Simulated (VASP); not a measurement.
# Hf4Si (P-43m) in VASP: single point with PBE

Aim: the single point of Hf4Si with PBE.

All numbers are computed with VASP 6.6.1; they aren't measurements. Logs are shortened: lines on timing, memory, paths and dates and some standing lists are left out, and cuts for length are marked.

### Step 1. The cell of the first run

The structure is cubic, space group P-43m (No. 215). The conventional cell has a = 4.975 Å, b = 4.975 Å, c = 4.975 Å, α = 90.00°, β = 90.00°, γ = 90.00°. Within 3.3 Å of Hf (site symmetry 3m) lie 1 Si at 2.49 Å and 3 Hf at 2.97 Å. Within 3.3 Å of Si (site symmetry -43m) lie 4 Hf at 2.49 Å.

The cell was generated, and may not be a known phase.

### Step 2. Single point, PBE

INCAR reads:

```
SYSTEM = Hf4Si
ALGO = Normal
EDIFF = 1E-6
ENCUT = 500
GGA = PE
GGA_COMPAT = .False.
ISIF = 2
ISMEAR = 0
LASPH = .True.
LCHARG = .False.
LREAL = .False.
LWAVE = .False.
NBANDS = 30
NELM = 120
PREC = Accurate
SIGMA = 0.2
```

KPOINTS reads:

```
k-points
0
Gamma
  4 4 4
  0 0 0
```

POSCAR reads:

```
Hf4Si
1.0
    4.9751117837      0.0000000000      0.0000000000
    0.0000000000      4.9751117837      0.0000000000
    0.0000000000      0.0000000000      4.9751117837
Hf Si
4 1
Direct
    0.2887884293      0.2887884293      0.2887884293
    0.7112115707      0.7112115707      0.2887884293
    0.2887884293      0.7112115707      0.7112115707
    0.7112115707      0.2887884293      0.7112115707
    0.0000000000      0.0000000000      0.0000000000
```

Potentials or basis: VASP PAW PBE potentials, release 64 (Hf_pv, Si).

Launch:

```
cat potpaw_PBE.64/Hf_pv/POTCAR potpaw_PBE.64/Si/POTCAR > POTCAR
mpirun -np 1 vasp_std > vasp.out
```

OUTCAR:

```text
SYSTEM = Hf4Si
   EDIFF = 1E-6
   ENCUT = 500
   GGA = PE
   ISIF = 2
   ISMEAR = 0
   LASPH = .True.
   LREAL = .False.
   NELM = 120
   PREC = Accurate

 ion  position               nearest neighbor table
   1  0.289  0.289  0.289-   5 2.49   3 2.97   4 2.97   2 2.97   3 3.56   4 3.56   2 3.56   3 3.56
                             2 3.56   4 3.56
   2  0.711  0.711  0.289-   5 2.49   3 2.97   4 2.97   1 2.97   1 3.56   3 3.56   1 3.56   4 3.56
                             3 3.56   4 3.56
   3  0.289  0.711  0.711-   5 2.49   2 2.97   4 2.97   1 2.97   1 3.56   4 3.56   1 3.56   2 3.56
                             2 3.56   4 3.56
   4  0.711  0.289  0.711-   5 2.49   2 2.97   3 2.97   1 2.97   1 3.56   3 3.56   1 3.56   2 3.56
                             2 3.56   3 3.56
   5  0.000  0.000  0.000-   1 2.49   2 2.49   3 2.49   4 2.49

  LATTYP: Found a simple cubic cell.
 ALAT       =     4.9751117837

  Lattice vectors:

 A1 = (   4.9751117837,   0.0000000000,   0.0000000000)
 A2 = (   0.0000000000,   4.9751117837,   0.0000000000)
 A3 = (   0.0000000000,   0.0000000000,   4.9751117837)

Analysis of symmetry for initial positions (statically):
=====================================================================
 Subroutine PRICEL returns:
 Original cell was already a primitive cell.

 Routine SETGRP: Setting up the symmetry group for a
 simple cubic supercell.

 Subroutine GETGRP returns: Found 24 space group operations
 (whereof 24 operations were pure point group operations)
 out of a pool of 48 trial point group operations.

The static configuration has the point symmetry T_d .

Analysis of symmetry for dynamics (positions and initial velocities):
=====================================================================
 Subroutine PRICEL returns:
 Original cell was already a primitive cell.

 Routine SETGRP: Setting up the symmetry group for a
 simple cubic supercell.

 Subroutine GETGRP returns: Found 24 space group operations
 (whereof 24 operations were pure point group operations)
 out of a pool of 48 trial point group operations.

The dynamic configuration has the point symmetry T_d .

 Subroutine INISYM returns: Found 24 space group operations
 (whereof 24 operations are pure point group operations),
 and found     1 'primitive' translations

----------------------------------------------------------------------------------------

                                     Primitive cell

  volume of cell :     123.1427

  direct lattice vectors                    reciprocal lattice vectors
     4.975111784  0.000000000  0.000000000     0.201000509  0.000000000  0.000000000
     0.000000000  4.975111784  0.000000000     0.000000000  0.201000509  0.000000000
     0.000000000  0.000000000  4.975111784     0.000000000  0.000000000  0.201000509

  length of vectors
     4.975111784  4.975111784  4.975111784     0.201000509  0.201000509  0.201000509

  position of ions in fractional coordinates (direct lattice)
     0.288788429  0.288788429  0.288788429
     0.711211571  0.711211571  0.288788429
     0.288788429  0.711211571  0.711211571
     0.711211571  0.288788429  0.711211571
     0.000000000  0.000000000  0.000000000

  ion indices of the primitive-cell ions
   primitive index   ion index
                 1           1
                 2           2
                 3           3
                 4           4
                 5           5

----------------------------------------------------------------------------------------

 KPOINTS: k-points

Automatic generation of k-mesh.
 Grid dimensions read from file:
 generate k-points for:    4    4    4

 Generating k-lattice:

  Cartesian coordinates                     Fractional coordinates (reciprocal lattice)
     0.050250127  0.000000000  0.000000000     0.250000000  0.000000000  0.000000000
     0.000000000  0.050250127  0.000000000     0.000000000  0.250000000  0.000000000
     0.000000000  0.000000000  0.050250127     0.000000000  0.000000000  0.250000000

  Length of vectors
     0.050250127  0.050250127  0.050250127

  Shift w.r.t. Gamma in fractional coordinates (k-lattice)
     0.000000000  0.000000000  0.000000000

 Subroutine IBZKPT returns following result:
 ===========================================

 Found     10 irreducible k-points:

 Following reciprocal coordinates:
            Coordinates               Weight
  0.000000  0.000000  0.000000      1.000000
  0.250000  0.000000  0.000000      6.000000
  0.500000  0.000000  0.000000      3.000000
  0.250000  0.250000  0.000000     12.000000
  0.500000  0.250000  0.000000     12.000000
  0.500000  0.500000  0.000000      3.000000
  0.250000  0.250000  0.250000      8.000000
  0.500000  0.250000  0.250000     12.000000
  0.500000  0.500000  0.250000      6.000000
  0.500000  0.500000  0.500000      1.000000
   k-points           NKPTS =     10   k-points in BZ     NKDIM =     10   number of bands    NBANDS=     30
   number of dos      NEDOS =    301   number of ions     NIONS =      5
   total plane-waves  NPLWV =  46656
   dimension x,y,z NGX =    36 NGY =   36 NGZ =   36
   dimension x,y,z NGXF=    72 NGYF=   72 NGZF=   72
   ions per type =               4   1
   NGX,Y,Z   is equivalent  to a cutoff of  12.03, 12.03, 12.03 a.u.
   NGXF,Y,Z  is equivalent  to a cutoff of  24.06, 24.06, 24.06 a.u.
 SYSTEM =  Hf4Si
   PREC   = accura    normal or accurate (medium, high low for compatibility)
   ISTART =      0    job   : 0-new  1-cont  2-samecut
   ICHARG =      2    charge: 1-file 2-atom 10-const
   ISPIN  =      1    spin polarized calculation?
   LNONCOLLINEAR =      F non collinear calculations
   LSORBIT =      F    spin-orbit coupling
   LASPH  =      T    aspherical Exc in radial PAW
   ENCUT  =  500.0 eV  36.75 Ry    6.06 a.u.   9.07  9.07  9.07*2*pi/ulx,y,z
   NELM   =    120;   NELMIN=  2; NELMDL= -5     # of ELM steps
   EDIFF  = 0.1E-05   stopping-criterion for ELM
   LREAL  =      F    real-space projection
   EDIFFG = 0.1E-04   stopping-criterion for IOM
   NSW    =      0    number of steps for IOM
   IBRION =     -1    ionic relax: 0-MD 1-quasi-New 2-CG
   NFREE  =      0    steps in history (QN), initial steepest desc. (CG)
   ISIF   =      2    stress and relaxation
   ISYM   =      2    0-nonsym 1-usesym 2-fastsym
   POTIM  = 0.5000    time-step for ionic-motion
   TEBEG  =    0.0;   TEEND  =   0.0 temperature during run
   PSTRESS=    0.0 pullay stress
   NELECT =      44.0000    total number of electrons
   NUPDOWN=      -1.0000    fix difference up-down
   EMIN   =  10.00;   EMAX   =-10.00  energy-range for DOS
   EFERMI =   0.00;   METHOD = LEGACY
   ISMEAR =     0;   SIGMA  =   0.20  broadening in eV -4-tet -1-fermi 0-gaus
   EFERMI_NEDOS =   21; number of points for ismear=-14 and -15
   IALGO  =     38    algorithm
   IMIX   =      4    mixing-type and parameters
     AMIX     =   0.40;   BMIX     =  1.00
     AMIX_MAG =   1.60;   BMIX_MAG =  1.00
  volume/ion in A,a.u.               =      24.63       166.20
  Fermi-wavevector in a.u.,A,eV,Ry     =   1.161688  2.195272 18.361324  1.349519
  Thomas-Fermi vector in A             =   2.298257
   LORBIT       =      0    0 simple, 1 ext, 2 COOP (PROOUT), +10 PAW based schemes
   GGA     = PE    functional components
   LHFCALC =     F    Hartree Fock is set to
   AEXX    =    0.0000 exact exchange contribution
   IVDW    =     0    specifies the selected vdW correction
   LEPSILON=     F    determine dielectric tensor
   LRPA    =     F    only Hartree local field effects (RPA)
 non-spin polarized calculation
 Gauss-broadening in eV      SIGMA  =   0.20
  energy-cutoff  :      500.00
  volume of cell :      123.14
 maximum number of plane-waves:      3178
   NGX = 19   NGY = 19   NGZ = 19

 number of electron      43.9999998 magnetization

 Free energy of the ion-electron system (eV)
  ---------------------------------------------------
  ext. energy  EPLUGINS =         0.00000000
  ---------------------------------------------------
  free energy    TOTEN  =       -41.67771359 eV

  energy without entropy =      -41.49998283  energy(sigma->0) =      -41.58884821

 E-fermi :   4.0687     XC(G=0): -10.4044

 val. band max:        4.0091816863   @ k =   0.5000   0.2500   0.2500
 cond. band min:       4.0740188932   @ k =   0.5000   0.2500   0.0000
 fundamental gap:      0.0648372069
 Fermi energy:         4.0686575963

 k-point     1 :       0.0000    0.0000    0.0000
  band No.  band energies     occupation
      1     -27.1051      2.00000
      2     -26.8257      2.00000
      3     -26.8257      2.00000
      4     -26.7491      2.00000
      5     -26.7491      2.00000
      6     -26.7491      2.00000
[... 22 lines left out ...]
     29       8.1205      0.00000
     30       8.1688      0.00000

 k-point     2 :       0.2500    0.0000    0.0000
  band No.  band energies     occupation
      1     -27.0918      2.00000
      2     -26.8171      2.00000
      3     -26.8114      2.00000
      4     -26.7624      2.00000
      5     -26.7624      2.00000
      6     -26.7425      2.00000
[... 22 lines left out ...]
     29       7.1038      0.00000
     30       7.3769      0.00000

 k-point     3 :       0.5000    0.0000    0.0000
  band No.  band energies     occupation
      1     -27.0779      2.00000
      2     -26.8134      2.00000
      3     -26.7950      2.00000
      4     -26.7743      2.00000
      5     -26.7743      2.00000
      6     -26.7247      2.00000
[... 22 lines left out ...]
     29       6.7831      0.00000
     30       6.8171      0.00000

 k-point     4 :       0.2500    0.2500    0.0000
  band No.  band energies     occupation
      1     -27.0855      2.00000
      2     -26.8237      2.00000
      3     -26.8165      2.00000
      4     -26.7876      2.00000
      5     -26.7576      2.00000
      6     -26.7179      2.00000
[... 154 lines left out ...]
     29       6.2179      0.00000
     30       6.5840      0.00000

 k-point     9 :       0.5000    0.5000    0.2500
  band No.  band energies     occupation
      1     -27.0971      2.00000
      2     -26.8699      2.00000
      3     -26.8690      2.00000
      4     -26.8690      2.00000
      5     -26.6840      2.00000
      6     -26.6487      2.00000
[... 22 lines left out ...]
     29       6.1488      0.00000
     30       6.1488      0.00000

 k-point    10 :       0.5000    0.5000    0.5000
  band No.  band energies     occupation
      1     -27.1129      2.00000
      2     -26.8936      2.00000
      3     -26.8936      2.00000
      4     -26.8936      2.00000
      5     -26.6409      2.00000
      6     -26.6409      2.00000
[... 22 lines left out ...]
     29       6.6810      0.00000
     30       6.6810      0.00000

------------------------ aborting loop because EDIFF is reached ----------------------------------------

  FORCE on cell =-STRESS in cart. coord.  units (eV):
  Direction    XX          YY          ZZ          XY          YZ          ZX
  --------------------------------------------------------------------------------------
  -------------------------------------------------------------------------------------
  Total       -0.5498808     -0.5498808     -0.5498808     -0.0000000      0.0000000      0.0000000
  in kB       -7.1543570     -7.1543570     -7.1543570     -0.0000000      0.0000000      0.0000000
  external PRESSURE =      -7.1543570 kB  Pullay stress =       0.0000000 kB

 VOLUME and BASIS-vectors are now :
 -----------------------------------------------------------------------------
  energy-cutoff  :      500.00
  volume of cell :      123.14
      direct lattice vectors                 reciprocal lattice vectors
     4.975111784  0.000000000  0.000000000     0.201000509  0.000000000  0.000000000
     0.000000000  4.975111784  0.000000000     0.000000000  0.201000509  0.000000000
     0.000000000  0.000000000  4.975111784     0.000000000  0.000000000  0.201000509

 POSITION                                       TOTAL-FORCE (eV/Angst)
 -----------------------------------------------------------------------------------
      1.43675      1.43675      1.43675         0.065365      0.065365      0.065365
      3.53836      3.53836      1.43675        -0.065365     -0.065365      0.065365
      1.43675      3.53836      3.53836         0.065365     -0.065365     -0.065365
      3.53836      1.43675      3.53836        -0.065365      0.065365     -0.065365
      0.00000      0.00000      0.00000         0.000000      0.000000      0.000000
 -----------------------------------------------------------------------------------
    total drift:                                0.000000      0.000000     -0.000000

  FREE ENERGIE OF THE ION-ELECTRON SYSTEM (eV)
  ---------------------------------------------------
  free  energy   TOTEN  =       -41.6777135895 eV

  energy  without entropy=      -41.4999828330  energy(sigma->0) =      -41.58884821
```

Wall time 30 s (1 thread of Intel Xeon 8481C, shared host); peak memory 0.21 GiB.

Results:

* Free energy: -41.6777 eV
* Pressure: -0.7 GPa
* Largest force: 0.113 eV/Å
* Band gap on the k mesh: zero (bands 22 and 23 overlap by 0.88 eV)

Forces on the atoms (eV/Å):
```
Hf   0.065  0.065  0.065
Hf  -0.065 -0.065  0.065
Hf   0.065 -0.065 -0.065
Hf  -0.065  0.065 -0.065
Si   0.000  0.000  0.000
```

Levels at points of the mesh, in eV from the Fermi level:
```csv
k point,band 19,band 20,band 21,band 22,band 23,band 24
"(0.00, 0.00, 0.00)",-1.22,-0.95,0.22,0.22,0.22,0.50
"(0.50, 0.00, 0.00)",-0.88,-0.73,-0.73,-0.39,-0.33,-0.28
"(0.50, 0.50, 0.00)",-1.12,-1.12,-0.30,0.02,0.26,0.26
"(0.50, 0.50, 0.50)",-1.53,-1.53,0.54,0.54,0.54,0.72
```

Caveat: spin-orbit coupling is left out, which moves the levels of the heavy elements.

The gap in the log of VASP goes by the Fermi energy; the results here count the filled bands.